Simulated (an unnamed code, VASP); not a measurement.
## Te: VASP beside the unnamed code

INCAR

```
SYSTEM = Te
PREC = Accurate
ENCUT = 500
EDIFF = 1E-6
ISMEAR = -1
SIGMA = 0.1
LREAL = .FALSE.
LASPH = .TRUE.
NELM = 120
ALGO = Normal
ISIF = 2
LWAVE = .FALSE.
LCHARG = .FALSE.
GGA = B5
ALDAX = 1.0
AGGAX = 1.0
AGGAC = 1.0
ALDAC = 0.0
NBANDS = 13
GGA_COMPAT = .FALSE.
```

File KPOINTS:

```
Automatic mesh
0
G
  10 10 8
  0 0 0
```

File POSCAR:

```
Te
1.0
    4.4177090392      0.0000000000      0.0000000000
   -2.2088545196      3.8258482545      0.0000000000
    0.0000000000      0.0000000000      4.5334057957
Te
2
Direct
    0.3333333333      0.6666666667      0.2500000000
    0.6666666667      0.3333333333      0.7500000000
```

Input for the unnamed code:

```yaml
crystal:
  lattice:
    - [4.4177090392, 0.0, 0.0]
    - [-2.2088545196, 3.8258482545, 0.0]
    - [0.0, 0.0, 4.5334057957]
  atoms:
    - { symbol: Te, position: [0.3333333333, 0.6666666667, 0.25] }
    - { symbol: Te, position: [0.6666666667, 0.3333333333, 0.75] }
hamiltonian:
  xc: blyp
  pseudopotentials:
    kind: paw
    paw:
      Te: "pseudopotentials/Te.paw"
basis:
  ecutwfc: 420
  fft_grid_basis: typed
kpoints:
  mp_grid: { grid: [10, 10, 8], shift: [0, 0, 0] }
magnetization:
  spin_polarized: false
scf:
  occupations: { method: fermi_dirac, width: 0.1 }
  lower_state_search: "off"
output:
  stress: true
```

Alike in both runs: task single point; functional BLYP; k mesh 10 × 10 × 8; occupations fermi-dirac, width 0.1 eV; no spin polarisation.

|  | VASP | unnamed code |
| --- | --- | --- |
| version | VASP 6.6.1 | unnamed code |
| potentials or method | VASP PAW PBE potentials, release 64 (Te) | plane waves (420 eV) with PAW, scalar-relativistic |
| plane-wave cutoff (eV) | 500 | 420 |
| valence electrons in the cell | 12 | 32 |

VASP gave:

- pressure (GPa): -2.3
- traceless stress, the component that is largest in VASP (GPa): -0.97

Which values does the unnamed code return?

Pressure (GPa): -2.4; traceless stress, the component that is largest in VASP (GPa): -1.01.

VASP's potentials were made for PBE, not for BLYP. VASP's potentials hold 12 valence electrons a cell and the unnamed code's 32, so a difference there can come from the potentials and not from the codes.

Neither program's run includes spin-orbit coupling.

How long it took:

- unnamed code: 2.5 s of wall time on 2 threads of an Arm Neoverse V2.

Each run was timed once on a shared host, so it is rough. A time includes anything else that the run computed. The unnamed code was a development build.
